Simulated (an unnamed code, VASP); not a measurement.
# Mg8O7: VASP beside the unnamed code

File INCAR:

```
SYSTEM = Mg8O7
  PREC = Accurate
  ENCUT = 600
  EDIFF = 1E-6
  ISMEAR = 0
  SIGMA = 0.1
  LREAL = Auto
  LASPH = .TRUE.
  NELM = 60
  ALGO = Normal
  ISIF = 3
  LWAVE = .FALSE.
  LCHARG = .FALSE.
  GGA = PE
  IBRION = 2
  NSW = 70
  EDIFFG = -0.04
  ISYM = 0
```

KPOINTS

```
Automatic mesh
0
G
  3 3 3
  0 0 0
```

Contents of POSCAR:

```
Mg8O7
1.0
   -4.2537045194      4.2537045194      0.0000000000
    0.0000000000      4.2537045194     -4.2537045194
   -4.2537045194      0.0000000000     -4.2537045194
Mg O
8 7
Direct
    0.0069414203      0.9955806153      0.5026591820
    0.0053564672      0.4965354223      0.4999742202
    0.9998566330      0.9992458467      0.0073020388
    0.9957730432      0.5036855843      0.9970278371
    0.4956100426      0.0064913985      0.5047007917
    0.5024709089      0.5034252314      0.4963254461
    0.4975361129      0.0051554928      0.0028375584
    0.4966366456      0.4931098397      0.0043445580
    0.2433781722      0.7544945248      0.7475171439
    0.2556230354      0.2374424500      0.7551502300
    0.2476223300      0.7521354521      0.2440737486
    0.7513808114      0.7441113361      0.7530522353
    0.7427009689      0.2524062572      0.7567491260
    0.7495242097      0.7493276064      0.2522385448
    0.7504348314      0.2485658085      0.2520998232
```

Input for the unnamed code:

```yaml
crystal:
  lattice:
    - [-4.2537045194, 4.2537045194, 0.0]
    - [0.0, 4.2537045194, -4.2537045194]
    - [-4.2537045194, 0.0, -4.2537045194]
  atoms:
    - { symbol: Mg, position: [0.0069414203, 0.9955806153, 0.502659182] }
    - { symbol: Mg, position: [0.0053564672, 0.4965354223, 0.4999742202] }
    - { symbol: Mg, position: [0.999856633, 0.9992458467, 0.0073020388] }
    - { symbol: Mg, position: [0.9957730432, 0.5036855843, 0.9970278371] }
    - { symbol: Mg, position: [0.4956100426, 0.0064913985, 0.5047007917] }
    - { symbol: Mg, position: [0.5024709089, 0.5034252314, 0.4963254461] }
    - { symbol: Mg, position: [0.4975361129, 0.0051554928, 0.0028375584] }
    - { symbol: Mg, position: [0.4966366456, 0.4931098397, 0.004344558] }
    - { symbol: O, position: [0.2433781722, 0.7544945248, 0.7475171439] }
    - { symbol: O, position: [0.2556230354, 0.23744245, 0.75515023] }
    - { symbol: O, position: [0.24762233, 0.7521354521, 0.2440737486] }
    - { symbol: O, position: [0.7513808114, 0.7441113361, 0.7530522353] }
    - { symbol: O, position: [0.7427009689, 0.2524062572, 0.756749126] }
    - { symbol: O, position: [0.7495242097, 0.7493276064, 0.2522385448] }
    - { symbol: O, position: [0.7504348314, 0.2485658085, 0.2520998232] }
  symmetry: { detect: false }
basis:
  ecutwfc: 420
kpoints:
  mp_grid: { grid: [3, 3, 3], shift: [0.0, 0.0, 0.0] }
hamiltonian:
  xc: pbe
scf:
  occupations: { method: gaussian, width: 0.1 }
  lower_state_search: "off"
output:
  forces: true
  stress: true
  eigenvalues: true
relax:
  adjacent_minimum: "off"
  f_tol: 0.04
  max_steps: 50
  cell: { stress_tol: 0.3 }
```

Alike in both runs: task relaxation of cell and atoms; functional PBE; k mesh 3 × 3 × 3; occupations gaussian, width 0.1 eV; no spin polarisation.

```csv
,VASP,unnamed code
version,VASP 6.6.1,unnamed code
potentials or method,"VASP PAW PBE potentials, release 64 (Mg, O)","scalar-relativistic, plane waves, PAW"
plane-wave cutoff (eV),600,420
valence electrons in the cell,58,122
```

|  | VASP | unnamed code | unnamed code less VASP |
| --- | --- | --- | --- |
| gap on the k mesh at the Fermi level, each at its own relaxed structure (eV) | 2.76 | 2.72 | -0.034 |
| relaxed volume (Å³/atom) | 10.35 | 10.42 | +0.070 |
| relaxed length of the cell vector where the two differ most in proportion (Å) | 6.031 | 6.047 | +0.0155 |

VASP's potentials hold 58 valence electrons a cell and the unnamed code's 122, so a difference there can come from the potentials and not from the codes.

The k mesh is coarse, so the values compare programs but aren't converged.

Time and hardware:

|  | VASP | unnamed code |
| --- | --- | --- |
| wall time | not given | 17 s |
| run on | 1 core | 4 threads |
| processor | Intel Xeon 8259CL | Intel Xeon Platinum 8488C (Sapphire Rapids) |
| launch command | `mpirun -np 1 vasp_std > vasp.out` | `dft run input.yaml --threads 4 --pin off --max-ram 9216MiB --backend cpu --events-out ev --progress --plain --runs-dir out` |

Each run was timed once on a shared host, so it is rough. The unnamed code's time covers its whole relaxation, of 4 steps. The unnamed code was a development build.
